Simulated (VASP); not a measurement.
# Ru (P6_3/mmc) in VASP: single point with PBEsol

Aim: the single point of Ru with PBEsol.

Everything below comes from runs of VASP 6.6.1. Logs are shortened: lines on timing, memory, paths and dates and some standing lists are left out, and cuts for length are marked.

**1. The cell of the first run**

It takes space group P6_3/mmc (No. 194, hexagonal). Conventional cell: a = 2.690 Å, b = 2.690 Å, c = 4.252 Å, α = 90.00°, β = 90.00°, γ = 120.00°. Within 3.5 Å of Ru (site symmetry -6m2) lie 12 Ru at 2.63 to 2.69 Å.

**2. Single point, PBEsol**

Input file INCAR:

```
SYSTEM = Ru
PREC = Accurate
ENCUT = 500
EDIFF = 1E-6
ISMEAR = 0
SIGMA = 0.1
LREAL = .False.
LASPH = .True.
NELM = 120
ALGO = Normal
ISIF = 2
LWAVE = .False.
LCHARG = .False.
GGA = PS
NBANDS = 21
GGA_COMPAT = .False.
```

Input file KPOINTS:

```
regular mesh
0
Gamma
  18 18 10
  0 0 0
```

Input file POSCAR:

```
Ru
1.0
    2.6895841522      0.0000000000      0.0000000000
   -1.3447920761      2.3292482014      0.0000000000
    0.0000000000      0.0000000000      4.2523530887
Ru
2
Direct
    0.3333333333      0.6666666667      0.2500000000
    0.6666666667      0.3333333333      0.7500000000
```

Potentials or basis: VASP PAW PBE potentials, release 64 (Ru_pv).

Started as:

```
$ cat potpaw_PBE.64/Ru_pv/POTCAR > POTCAR
$ mpirun -np 1 vasp_std > vasp.out
```

OUTCAR:

```text
SYSTEM = Ru
   PREC = Accurate
   ENCUT = 500
   EDIFF = 1E-6
   ISMEAR = 0
   LREAL = .False.
   LASPH = .True.
   NELM = 120
   ISIF = 2
   GGA = PS

 ion  position               nearest neighbor table
   1  0.333  0.667  0.250-   2 2.63   2 2.63   2 2.63   2 2.63   2 2.63   2 2.63
   2  0.667  0.333  0.750-   1 2.63   1 2.63   1 2.63   1 2.63   1 2.63   1 2.63

  LATTYP: Found a hexagonal cell.
 ALAT       =     2.6895841522
 C/A-ratio  =     1.5810448189

  Lattice vectors:

 A1 = (   2.6895841522,   0.0000000000,   0.0000000000)
 A2 = (  -1.3447920761,   2.3292482014,   0.0000000000)
 A3 = (   0.0000000000,   0.0000000000,   4.2523530887)

Analysis of symmetry for initial positions (statically):
=====================================================================
 Subroutine PRICEL returns:
 Original cell was already a primitive cell.

 Routine SETGRP: Setting up the symmetry group for a
 hexagonal supercell.

 Subroutine GETGRP returns: Found 24 space group operations
 (whereof 12 operations were pure point group operations)
 out of a pool of 24 trial point group operations.

The static configuration has the point symmetry D_3d.
 The point group associated with its full space group is D_6h.

Analysis of symmetry for dynamics (positions and initial velocities):
=====================================================================
 Subroutine PRICEL returns:
 Original cell was already a primitive cell.

 Routine SETGRP: Setting up the symmetry group for a
 hexagonal supercell.

 Subroutine GETGRP returns: Found 24 space group operations
 (whereof 12 operations were pure point group operations)
 out of a pool of 24 trial point group operations.

The dynamic configuration has the point symmetry D_3d.
 The point group associated with its full space group is D_6h.

 Subroutine INISYM returns: Found 24 space group operations
 (whereof 12 operations are pure point group operations),
 and found     1 'primitive' translations

----------------------------------------------------------------------------------------

                                     Primitive cell

  volume of cell :      26.6398

  direct lattice vectors                    reciprocal lattice vectors
     2.689584152  0.000000000  0.000000000     0.371804689  0.214661537  0.000000000
    -1.344792076  2.329248201  0.000000000     0.000000000  0.429323075  0.000000000
     0.000000000  0.000000000  4.252353089     0.000000000  0.000000000  0.235163915

  length of vectors
     2.689584152  2.689584152  4.252353089     0.429323075  0.429323075  0.235163915

  position of ions in fractional coordinates (direct lattice)
     0.333333333  0.666666667  0.250000000
     0.666666667  0.333333333  0.750000000

  ion indices of the primitive-cell ions
   primitive index   ion index
                 1           1
                 2           2

----------------------------------------------------------------------------------------

 KPOINTS: regular mesh

Automatic generation of k-mesh.
 Grid dimensions read from file:
 generate k-points for:   18   18   10

 Generating k-lattice:

  Cartesian coordinates                     Fractional coordinates (reciprocal lattice)
     0.020655816  0.011925641  0.000000000     0.055555556  0.000000000  0.000000000
     0.000000000  0.023851282  0.000000000     0.000000000  0.055555556  0.000000000
     0.000000000  0.000000000  0.023516391     0.000000000  0.000000000  0.100000000

  Length of vectors
     0.023851282  0.023851282  0.023516391

  Shift w.r.t. Gamma in fractional coordinates (k-lattice)
     0.000000000  0.000000000  0.000000000

 Subroutine IBZKPT returns following result:
 ===========================================

 Found    222 irreducible k-points:

 Following reciprocal coordinates:
            Coordinates               Weight
  0.000000  0.000000  0.000000      1.000000
  0.055556 -0.000000  0.000000      6.000000
  0.111111 -0.000000  0.000000      6.000000
  0.166667 -0.000000  0.000000      6.000000
  0.222222  0.000000  0.000000      6.000000
  0.277778 -0.000000  0.000000      6.000000
[... 16 lines left out ...]
  0.333333  0.111111  0.000000     12.000000
  0.388889  0.111111  0.000000     12.000000
 [... further k-points ...]
   k-points           NKPTS =    222   k-points in BZ     NKDIM =    222   number of bands    NBANDS=     21
   number of dos      NEDOS =    301   number of ions     NIONS =      2
   total plane-waves  NPLWV =  12800
   dimension x,y,z NGX =    20 NGY =   20 NGZ =   32
   dimension x,y,z NGXF=    40 NGYF=   40 NGZF=   64
   ions per type =               2
   NGX,Y,Z   is equivalent  to a cutoff of  12.36, 12.36, 12.51 a.u.
   NGXF,Y,Z  is equivalent  to a cutoff of  24.72, 24.72, 25.02 a.u.
 SYSTEM =  Ru
   PREC   = accura    normal or accurate (medium, high low for compatibility)
   ISTART =      0    job   : 0-new  1-cont  2-samecut
   ICHARG =      2    charge: 1-file 2-atom 10-const
   ISPIN  =      1    spin polarized calculation?
   LNONCOLLINEAR =      F non collinear calculations
   LSORBIT =      F    spin-orbit coupling
   LASPH  =      T    aspherical Exc in radial PAW
   ENCUT  =  500.0 eV  36.75 Ry    6.06 a.u.   4.90  4.90  7.75*2*pi/ulx,y,z
   NELM   =    120;   NELMIN=  2; NELMDL= -5     # of ELM steps
   EDIFF  = 0.1E-05   stopping-criterion for ELM
   LREAL  =      F    real-space projection
   EDIFFG = 0.1E-04   stopping-criterion for IOM
   NSW    =      0    number of steps for IOM
   IBRION =     -1    ionic relax: 0-MD 1-quasi-New 2-CG
   NFREE  =      0    steps in history (QN), initial steepest desc. (CG)
   ISIF   =      2    stress and relaxation
   ISYM   =      2    0-nonsym 1-usesym 2-fastsym
   POTIM  = 0.5000    time-step for ionic-motion
   TEBEG  =    0.0;   TEEND  =   0.0 temperature during run
   PSTRESS=    0.0 pullay stress
   NELECT =      28.0000    total number of electrons
   NUPDOWN=      -1.0000    fix difference up-down
   EMIN   =  10.00;   EMAX   =-10.00  energy-range for DOS
   EFERMI =   0.00;   METHOD = LEGACY
   ISMEAR =     0;   SIGMA  =   0.10  broadening in eV -4-tet -1-fermi 0-gaus
   EFERMI_NEDOS =   21; number of points for ismear=-14 and -15
   IALGO  =     38    algorithm
   IMIX   =      4    mixing-type and parameters
     AMIX     =   0.40;   BMIX     =  1.00
     AMIX_MAG =   1.60;   BMIX_MAG =  1.00
  volume/ion in A,a.u.               =      13.32        89.89
  Fermi-wavevector in a.u.,A,eV,Ry     =   1.664501  3.145451 37.695813  2.770564
  Thomas-Fermi vector in A             =   2.751034
   LORBIT       =      0    0 simple, 1 ext, 2 COOP (PROOUT), +10 PAW based schemes
   GGA     = PS    functional components
   LHFCALC =     F    Hartree Fock is set to
   AEXX    =    0.0000 exact exchange contribution
   IVDW    =     0    specifies the selected vdW correction
   LEPSILON=     F    determine dielectric tensor
   LRPA    =     F    only Hartree local field effects (RPA)
 non-spin polarized calculation
 Gauss-broadening in eV      SIGMA  =   0.10
  energy-cutoff  :      500.00
  volume of cell :       26.64
 maximum number of plane-waves:       699
 NGX is ok and might be reduce to    20

 number of electron      27.9999997 magnetization

 Free energy of the ion-electron system (eV)
  ---------------------------------------------------
  ext. energy  EPLUGINS =         0.00000000
  ---------------------------------------------------
  free energy    TOTEN  =       -20.34497093 eV

  energy without entropy =      -20.33611798  energy(sigma->0) =      -20.34054445

 E-fermi :  13.0451     XC(G=0): -14.3991

 val. band max:       13.0451373587   @ k =   0.1667   0.1111   0.3000
 cond. band min:      13.0469502513   @ k =   0.4444   0.1111   0.5000
 fundamental gap:      0.0018128925
 Fermi energy:        13.0451496713

 k-point     1 :       0.0000    0.0000    0.0000
  band No.  band energies     occupation
      1     -30.6251      2.00000
      2     -29.6239      2.00000
      3     -29.6239      2.00000
      4     -29.4416      2.00000
      5     -29.4416      2.00000
      6     -29.3978      2.00000
[... 13 lines left out ...]
     20      23.3128      0.00000
     21      23.6186      0.00000

 k-point     2 :       0.0556   -0.0000    0.0000
  band No.  band energies     occupation
      1     -30.6138      2.00000
      2     -29.6481      2.00000
      3     -29.6321      2.00000
      4     -29.4669      2.00000
      5     -29.4448      2.00000
      6     -29.4031      2.00000
[... 13 lines left out ...]
     20      23.3128      0.00000
     21      23.6032      0.00000

 k-point     3 :       0.1111   -0.0000    0.0000
  band No.  band energies     occupation
      1     -30.5806      2.00000
      2     -29.7177      2.00000
      3     -29.6553      2.00000
      4     -29.5390      2.00000
      5     -29.4545      2.00000
      6     -29.4188      2.00000
[... 13 lines left out ...]
     20      23.3128      0.00000
     21      23.5539      0.00000

 k-point     4 :       0.1667   -0.0000    0.0000
  band No.  band energies     occupation
      1     -30.5274      2.00000
      2     -29.8244      2.00000
      3     -29.6899      2.00000
      4     -29.6474      2.00000
      5     -29.4701      2.00000
      6     -29.4451      2.00000
[... 13 lines left out ...]
     20      23.3127      0.00000
     21      23.4750      0.00000

 k-point     5 :       0.2222    0.0000    0.0000
  band No.  band energies     occupation
      1     -30.4575      2.00000
      2     -29.9553      2.00000
      3     -29.7772      2.00000
      4     -29.7311      2.00000
      5     -29.4902      2.00000
      6     -29.4819      2.00000
[... 13 lines left out ...]
     20      23.3126      0.00000
     21      23.3990      0.00000
[... 382 lines left out ...]
     20      23.3122      0.00000
     21      23.3707      0.00000

 k-point    22 :       0.2778    0.1111    0.0000
  band No.  band energies     occupation
      1     -30.2627      2.00000
      2     -30.2104      2.00000
      3     -30.0664      2.00000
      4     -29.8282      2.00000
      5     -29.5993      2.00000
      6     -29.5888      2.00000
[... 13 lines left out ...]
     20      23.3110      0.00000
     21      23.3372      0.00000

 k-point    23 :       0.3333    0.1111    0.0000
  band No.  band energies     occupation
      1     -30.3097      2.00000
      2     -30.1786      2.00000
      3     -30.1334      2.00000
      4     -29.8785      2.00000
      5     -29.6577      2.00000
      6     -29.6114      2.00000
[... 13 lines left out ...]
     20      23.3119      0.00000
     21      24.0111      0.00000

 k-point    24 :       0.3889    0.1111    0.0000
  band No.  band energies     occupation
      1     -30.3742      2.00000
      2     -30.1770      2.00000
      3     -30.1104      2.00000
      4     -29.9108      2.00000
      5     -29.7091      2.00000
      6     -29.6260      2.00000
[... 13 lines left out ...]
     20      23.3105      0.00000
     21      24.3441      0.00000

 [... further k-points ...]

------------------------ aborting loop because EDIFF is reached ----------------------------------------

  FORCE on cell =-STRESS in cart. coord.  units (eV):
  Direction    XX          YY          ZZ          XY          YZ          ZX
  --------------------------------------------------------------------------------------
  -------------------------------------------------------------------------------------
  Total       -0.0038069     -0.0038069     -0.0064901      0.0000000      0.0000000      0.0000000
  in kB       -0.2289545     -0.2289545     -0.3903281      0.0000000      0.0000000      0.0000000
  external PRESSURE =      -0.2827457 kB  Pullay stress =       0.0000000 kB

 VOLUME and BASIS-vectors are now :
 -----------------------------------------------------------------------------
  energy-cutoff  :      500.00
  volume of cell :       26.64
      direct lattice vectors                 reciprocal lattice vectors
     2.689584152  0.000000000  0.000000000     0.371804689  0.214661537  0.000000000
    -1.344792076  2.329248201  0.000000000     0.000000000  0.429323075  0.000000000
     0.000000000  0.000000000  4.252353089     0.000000000  0.000000000  0.235163915

 POSITION                                       TOTAL-FORCE (eV/Angst)
 -----------------------------------------------------------------------------------
     -0.00000      1.55283      1.06309        -0.000000      0.000000      0.000000
      1.34479      0.77642      3.18926         0.000000     -0.000000      0.000000
 -----------------------------------------------------------------------------------
    total drift:                               -0.000000      0.000000     -0.000000

  FREE ENERGIE OF THE ION-ELECTRON SYSTEM (eV)
  ---------------------------------------------------
  free  energy   TOTEN  =       -20.3449709263 eV

  energy  without entropy=      -20.3361179799  energy(sigma->0) =      -20.34054445
```

Run time: 79 s. Hardware: 1 thread of Intel Xeon 8481C, shared host; peak memory 0.21 GiB.

Results:

```
Free energy            : -20.3450 eV
Pressure               : 0.0 GPa
Band gap on the k mesh : zero (bands 14 and 15 overlap by 3.22 eV)
```

Caveat: the PAW data sets were made with another functional, which shifts forces and pressure a little.
